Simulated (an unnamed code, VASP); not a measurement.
## Sr in VASP and in the unnamed code

```xyz
1
Lattice="0.0000 3.0423 3.0423 3.0423 0.0000 3.0423 3.0423 3.0423 0.0000" Properties=species:S:1:pos:R:3 pbc="T T T"
Sr    0.0000    0.0000    0.0000
```

Alike in both runs: task single point; functional PBE0; k mesh 4 × 4 × 4; occupations fermi-dirac, width 0.05 eV; no spin polarisation.

|  | VASP | unnamed code |
| --- | --- | --- |
| version | VASP 6.6.1 | unnamed code |
| potentials or method | VASP PAW PBE potentials, release 64 (Sr_sv) | unnamed-code PAW |
| plane-wave cutoff (eV) | 520 | 420 |
| valence electrons in the cell | 10 | 10 |

|  | VASP | unnamed code | unnamed code less VASP |
| --- | --- | --- | --- |
| gap on the k mesh at the Fermi level (eV) | none | none | - |
| pressure (GPa) | 0.3 | 0.4 | +0.06 |

A gap of «none» marks a metal or a gap that the smearing closes.

The k mesh is coarse, so the values compare programs but aren't converged.

How long it took:

|  | VASP | unnamed code |
| --- | --- | --- |
| wall time | not given | 16 s |
| run on | 1 core | 2 threads |
| processor | Intel Xeon Platinum 8488C (Sapphire Rapids) | AMD EPYC 7R13 (Zen 3) |
| GPUs | none | 1 NVIDIA H100 GPU |
| launch command | `mpirun -np 1 vasp_std > vasp.out` | not recorded |

Each time is that of a single run on a host shared with other jobs, which can slow it. A run may also have computed things that aren't shown. The unnamed code was a development build. These times show the scale of the cost.
